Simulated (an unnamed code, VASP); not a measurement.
## One calculation of WC, two programs

```
W C
1.0
     2.90650    0.00000    0.00000
    -1.45325    2.51710    0.00000
     0.00000    0.00000    2.83660
W C
1 1
Direct
  0.00000 0.00000 0.00000
  0.66667 0.33333 0.50000
```

Alike in both runs: task single point; functional PBE; k mesh 11 × 11 × 10; occupations fermi-dirac, width 0.15 eV; no spin polarisation.

|  | VASP | unnamed code |
| --- | --- | --- |
| version | VASP 6.6.1 | unnamed code |
| potentials or method | VASP PAW PBE potentials, release 64 (W_sv, C_h), cutoff 1300 eV | plane waves, PAW |
| valence electrons in the cell | 18 | 18 |

The unnamed code gave:

| Item | Value |
| --- | --- |
| pressure (GPa) | 5.6 |
| traceless stress, the component that is largest in VASP (GPa) | -0.61 |

Task: What did VASP give for the same quantities?

Result: Pressure (GPa): 6.7; traceless stress, the component that is largest in VASP (GPa): -0.42.

Spin-orbit coupling is off throughout.
